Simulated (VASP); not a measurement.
Set up this calculation in VASP 6.6.1, as the native input.

```yaml
Task: single point
Functional: PBEsol
Potentials_or_basis: VASP PAW PBE potentials, release 64 (Zr_sv, B)
Cutoff: 520 eV
k_mesh: 18 × 18 × 12
Occupations: gaussian, width 0.15 eV
Spin: no spin polarisation
Dipole_correction: no
Further_INCAR_settings: ALGO = Normal; EDIFF = 1e-06; NBANDS = 16
```

The structure of ZrB2 lies in POSCAR:

```
ZrB2
1.0
    3.3067767213      0.0000000000      0.0000000000
   -1.6533883607      2.8637526453      0.0000000000
    0.0000000000      0.0000000000      3.0640593100
Zr B
1 2
Direct
    0.0000000000      0.0000000000      0.0000000000
    0.3333333333      0.6666666667      0.5000000000
    0.6666666667      0.3333333333      0.5000000000
```

The input as run:

INCAR

```
SYSTEM = ZrB2
PREC     = Accurate       ! precision mode
ENCUT    = 520            ! plane-wave cutoff, eV
EDIFF    = 1E-6           ! SCF threshold, eV
ISMEAR   = 0              ! smearing method
SIGMA    = 0.15           ! smearing width, eV
LREAL    = .False.        ! projectors in reciprocal space
LASPH    = .True.         ! aspherical terms in the spheres
NELM     = 100            ! most SCF steps
ALGO     = Normal         ! electronic algorithm
ISIF     = 2              ! what is computed and relaxed
LWAVE    = .False.        ! write WAVECAR
LCHARG   = .False.        ! write CHGCAR
GGA      = PS             ! functional
NBANDS   = 16             ! bands
```

KPOINTS

```
Automatic mesh
0
Gamma
  18 18 12
  0 0 0
```

Potentials or basis: VASP PAW PBE potentials, release 64 (Zr_sv, B).

The run is started by

```bash
$ cat potpaw_PBE.64/Zr_sv/POTCAR potpaw_PBE.64/B/POTCAR > POTCAR
$ mpirun -np 1 vasp_std > vasp.out
```

Results of the run:

```yaml
Pressure: 11.8 GPa
Band_gap_on_the_k_mesh: zero (bands 9 and 10 overlap by 1.81 eV)
```

Caveat: the stress differs along the axes, from -9 to 53 GPa; the PAW data sets were made with another functional, which shifts forces and pressure a little.

Wall time 44 s on 1 thread of Intel(R) Xeon(R) 6975P-C (Granite Rapids), with other jobs on the host, peak memory 0.24 GiB.
